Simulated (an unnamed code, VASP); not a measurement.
**ReBi3 in VASP and in the unnamed code**

File INCAR:

```
PREC     = Accurate       # precision mode
ENCUT    = 600            # plane-wave cutoff, eV
EDIFF    = 1E-6           # SCF threshold, eV
ISMEAR   = 0              # smearing method
SIGMA    = 0.1            # smearing width, eV
LREAL    = F              # projectors in reciprocal space
LASPH    = T              # aspherical terms in the spheres
NELM     = 80             # most SCF steps
ALGO     = Fast           # electronic algorithm
ISIF     = 3              # what is computed and relaxed
LWAVE    = F              # write WAVECAR
LCHARG   = F              # write CHGCAR
GGA      = PE             # functional
IBRION   = 2              # ionic algorithm
NSW      = 100            # ionic steps
EDIFFG   = -0.01          # ionic threshold
```

Contents of KPOINTS:

```
regular mesh
0
Gamma
  10 10 10
```

Contents of POSCAR:

```
ReBi3
1.0
    4.7061216098      0.0000000000      0.0000000000
    0.0000000000      4.7061216098      0.0000000000
    0.0000000000      0.0000000000      4.7061216098
Re Bi
1 3
Direct
    0.0000000000      0.0000000000      0.0000000000
    0.0000000000      0.5000000000      0.5000000000
    0.5000000000      0.0000000000      0.5000000000
    0.5000000000      0.5000000000      0.0000000000
```

Input for the unnamed code:

```yaml
crystal:
  lattice:
    - [4.7061216098, 0.0, 0.0]
    - [0.0, 4.7061216098, 0.0]
    - [0.0, 0.0, 4.7061216098]
  atoms:
    - { symbol: Re, position: [0.0, 0.0, 0.0] }
    - { symbol: Bi, position: [0.0, 0.5, 0.5] }
    - { symbol: Bi, position: [0.5, 0.0, 0.5] }
    - { symbol: Bi, position: [0.5, 0.5, 0.0] }
basis:
  ecutwfc: 420
kpoints:
  mp_grid: { grid: [10, 10, 10] }
hamiltonian:
  xc: pbe
scf:
  occupations: { method: gaussian, width: 0.1 }
output:
  forces: true
  stress: true
  eigenvalues: true
relax:
  adjacent_minimum: "off"
  f_tol: 0.01
  max_steps: 80
  cell: { stress_tol: 0.05 }
```

Alike in both runs: task relaxation of cell and atoms; functional PBE; k mesh 10 × 10 × 10; occupations gaussian, width 0.1 eV; no spin polarisation.

|  | VASP | unnamed code |
| --- | --- | --- |
| version | VASP 6.6.1 | unnamed code |
| potentials or method | VASP PAW PBE potentials, release 64 (Re, Bi_d) | scalar-relativistic, plane waves, PAW |
| plane-wave cutoff (eV) | 600 | 420 |
| valence electrons in the cell | 52 | 60 |

VASP gave:

- gap on the k mesh at the Fermi level, each at its own relaxed structure (eV): none
- relaxed volume (Å³/atom): 25.79
- relaxed length of the cell vector where the two differ most in proportion (Å): 4.690

Which values does the unnamed code return?

gap on the k mesh at the Fermi level, each at its own relaxed structure (eV): none; relaxed volume (Å³/atom): 25.81; relaxed length of the cell vector where the two differ most in proportion (Å): 4.691.

A gap of «none» marks a metal or a gap that the smearing closes. VASP's potentials hold 52 valence electrons a cell and the unnamed code's 60, so a difference there can come from the potentials and not from the codes.

Neither program's run includes spin-orbit coupling.

Run times:

- unnamed code: 54 s of wall time on 1 thread of an Arm Neoverse V1, started by `dft run input.yaml --threads 1 --pin off --max-ram 2560MiB --backend cpu --events-out ev --progress --plain --runs-dir out`.

Each time is that of a single run on a host shared with other jobs, which can slow it. The unnamed code's time covers its whole relaxation, of 4 steps. The unnamed code was a development build. These times show the scale of the cost.
